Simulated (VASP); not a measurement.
# AlAs: single point with RPBE

Crystal: AlAs.

```
CELL_PARAMETERS angstrom
0.00000 2.83040 2.83040
2.83040 0.00000 2.83040
2.83040 2.83040 0.00000
ATOMIC_POSITIONS crystal
As 0.25000 0.25000 0.25000
Al 0.00000 0.00000 0.00000
```

```yaml
Program: VASP 6.6.1
Task: single point
Functional: RPBE
Potentials_or_basis: VASP PAW PBE potentials, release 64 (As, Al)
Cutoff: 500 eV
k_mesh: 8 × 8 × 8
Occupations: fermi-dirac, width 0.15 eV
Spin: non-collinear spin, zero start, spin-orbit coupling
Starting_moments: "[[0.0, 0.0, 0.0], [0.0, 0.0, 0.0]] μB"
```

```yaml
Pressure: 4.3 GPa
Net_moment: 0.00 μB per cell
Valence_electrons_inside_the_program's_atomic_spheres: As 2.90; Al 0.78
```

Moments on the atoms (μB; x, y, z):
```
As  0.00 0.00 0.00
Al  0.00 0.00 0.00
```

Wall time 89 s on 1 thread of Intel(R) Xeon(R) Platinum 8259CL CPU @ 2.50GHz (Skylake/Cascade Lake) (shared host), peak memory 0.3 GiB.

Caveat: the cell stands under pressure; the PAW data sets were made with another functional, which shifts forces and pressure a little.
